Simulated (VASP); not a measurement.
Here is a VASP 6.6.1 calculation.

Contents of INCAR:

```
ALGO = Normal
EDIFF = 1E-6
ENCUT = 520
GGA = PE
ISIF = 2
ISMEAR = 0
LASPH = T
LCHARG = T
LELF = T
LREAL = F
LVHAR = T
LWAVE = F
NBANDS = 30
NELM = 100
PREC = Accurate
SIGMA = 0.05
```

File KPOINTS:

```
k-points
0
Gamma
  10 10 5
```

POSCAR

```
GaCo
1.0
    2.8780000000      0.0000000000      0.0000000000
    0.0000000000      2.8780000000      0.0000000000
    0.0000000000      0.0000000000      5.7560000000
Ga Co
2 2
Direct
    0.5000000000      0.5000000000      0.2500000000
    0.5000000000      0.5000000000      0.7500000000
    0.0000000000      0.0000000000      0.0000000000
    0.0000000000      0.0000000000      0.5000000000
```

Potentials or basis: VASP PAW PBE potentials, release 64 (Ga_d, Co).

The run is started by

```sh
$ cat potpaw_PBE.64/Ga_d/POTCAR potpaw_PBE.64/Co/POTCAR > POTCAR
$ mpirun -np 1 vasp_std > vasp.out
```

(1) Estimate the pressure.

(2) What does it give for the band gap on the k mesh?

## Answers

(1) 0.8 GPa.

(2) zero (bands 22 and 23 overlap by 0.46 eV).

Caveat: the run has no spin polarisation.

Time and hardware: the PBE single point behind this (4 atoms in its input) took 72 s (wall time) on one MPI rank of Intel Xeon 8259CL. The host was shared, so the time is rough.
